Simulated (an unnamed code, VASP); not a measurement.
# Two plane-wave programs on Co

```xyz
2
Lattice="2.4874 0.0000 0.0000 -1.2437 2.1541 0.0000 0.0000 0.0000 4.0633" Properties=species:S:1:pos:R:3 pbc="T T T"
Co    0.0000    1.4361    3.0074
Co    1.2437    0.7180    1.0559
```

Alike in both runs: task relaxation of cell and atoms; functional RPBE; dispersion D4; k mesh 12 × 12 × 7; occupations fermi-dirac, width 0.05 eV; collinear spin.

|  | VASP | unnamed code |
| --- | --- | --- |
| version | VASP 6.6.1 | unnamed code |
| potentials or method | VASP PAW PBE potentials, release 64 (Co) | unnamed-code PAW |
| plane-wave cutoff (eV) | 600 | 420 |
| valence electrons in the cell | 18 | 34 |

|  | VASP | unnamed code | unnamed code less VASP |
| --- | --- | --- | --- |
| gap on the k mesh at the Fermi level, each at its own relaxed structure (eV) | none | none | - |
| net moment per atom (μB) | 1.60 | 1.61 | +0.011 |
| size of the moment on the site where the two differ most (μB) | 1.62 | 1.69 | +0.074 |
| relaxed volume (Å³/atom) | 10.52 | 10.57 | +0.045 |
| relaxed length of the cell vector where the two differ most in proportion (Å) | 3.983 | 3.990 | +0.0073 |

VASP's potentials were made for PBE, not for RPBE. Site moments also hang on the region over which each program counts them. A gap of «none» marks a metal or a gap that the smearing closes. VASP's potentials hold 18 valence electrons a cell and the unnamed code's 34, so a difference there can come from the potentials and not from the codes.

Noted on the unnamed code's run: the plane-wave basis is chosen anew once the cell has moved, so the energies of steps on either side of that aren't comparable.

Run times:

- unnamed code: 65 s of wall time on 2 threads of an Intel Xeon at 2.5 GHz (Skylake/Cascade Lake), started by `dft run input.yaml --threads 2 --pin off --max-ram 5632MiB --backend cpu --events-out ev --progress --plain --runs-dir out`.

Each run was timed once on a shared host, so it is rough. The unnamed code's time covers its whole relaxation, of 7 steps. The unnamed code was a development build. These times show the scale of the cost.
